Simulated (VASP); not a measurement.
A run of VASP 6.6.1 is set up as follows.

INCAR

```
SYSTEM = AgPdO2
ALGO = Normal ; EDIFF = 1E-6
ENCUT = 520 ; GGA = CA
ISIF = 2 ; ISMEAR = -1
LASPH = .TRUE. ; LCHARG = .FALSE.
LREAL = .FALSE. ; LWAVE = .FALSE.
NBANDS = 24 ; NELM = 100
PREC = Accurate ; SIGMA = 0.1
```

Contents of KPOINTS:

```
k-points
0
G
  6 5 3
  0 0 0
```

File POSCAR:

```
AgPdO2
1.0
    3.0045100000      0.0000000000      0.0000000000
    0.0000000000      3.3471710000      0.0000000000
    0.0000000000      0.0000000000      5.4231400000
Ag Pd O
1 1 2
Direct
    0.5000000000      0.5000000000      0.5000000000
    0.0000000000      0.0000000000      0.0000000000
    0.5000000000      0.0000000000      0.2460430000
    0.5000000000      0.0000000000      0.7539570000
```

Potentials or basis: VASP PAW LDA potentials, release 64 (Ag, Pd, O).

Command:

```sh
$ cat potpaw_LDA.64/Ag/POTCAR potpaw_LDA.64/Pd/POTCAR potpaw_LDA.64/O/POTCAR > POTCAR
$ mpirun -np 1 vasp_std > vasp.out
```

Task: Estimate the band gap on the k mesh.

Result: Zero (an odd number of electrons rules out a gap without spin polarisation).

Task: What does it give for the largest force?

Result: 0.194 eV/Å.

Task: What does it give for the pressure?

Result: -7.8 GPa.

Forces on the atoms (eV/Å):
```
Ag   0.000  0.000  0.000
Pd   0.000  0.000  0.000
O    0.000  0.000 -0.194
O    0.000  0.000  0.194
```

Caveat: the k points lie up to 0.39 Å⁻¹ apart, too coarse for converged energies and pressures of a metal; an odd number of electrons without spin polarisation forces a metal; a magnetic or distorted state may lie lower.

Cost: the LDA single point behind this (4 atoms in its input) took 10 s of wall time on one MPI rank of Intel Xeon 6975P-C (Granite Rapids). The host was shared with other jobs, which can slow a run.
